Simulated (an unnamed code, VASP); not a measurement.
EuBi: VASP beside the unnamed code

```xyz
4
Lattice="4.2571 0.0000 0.0000 -2.1286 3.6868 4.5948 0.0000 0.0000 9.1897" Properties=species:S:1:pos:R:3 pbc="T T T"
Eu    4.2571    0.0000    0.0000
Eu    4.2571    0.0000    4.5948
Bi    2.1286    1.2289    2.2974
Bi    2.1286    1.2289    6.8922
```

Alike in both runs: task single point; functional PBE; k mesh 10 × 10 × 10; occupations gaussian, width 0.05 eV; collinear spin.

```csv
,VASP,unnamed code
version,VASP 6.6.1,unnamed code
potentials or method,"VASP PAW PBE potentials, release 64 (Eu, Bi_d)","scalar-relativistic, plane waves, PAW"
plane-wave cutoff (eV),520,420
valence electrons in the cell,64,64
```

```csv
,VASP,unnamed code,unnamed code less VASP
gap on the k mesh at the Fermi level (eV),none,none,-
pressure (GPa),-0.1,0.1,+0.18
rms of the force components (eV/Å),0.005,0.005,+0.0002
net moment per atom (μB),0.00,0.00,0.000
size of the moment on the site where the two differ most (μB),6.55,6.79,+0.235
```

Site moments also hang on the region over which each program counts them. A gap of «none» marks a metal or a gap that the smearing closes. The unnamed code's warnings: given moment on shells.

Spin-orbit coupling is off throughout.

How long it took:

- unnamed code: 91 s of wall time on 2 threads of an Arm Neoverse V2, started by `dft run input.yaml --threads 2 --pin off --max-ram 2662MiB --backend cpu --events-out ev --progress --plain --runs-dir out`.

Each time is that of a single run on a shared host, so it is rough. A run may also have computed things that aren't shown. The unnamed code was a development build. These times show the scale of the cost.
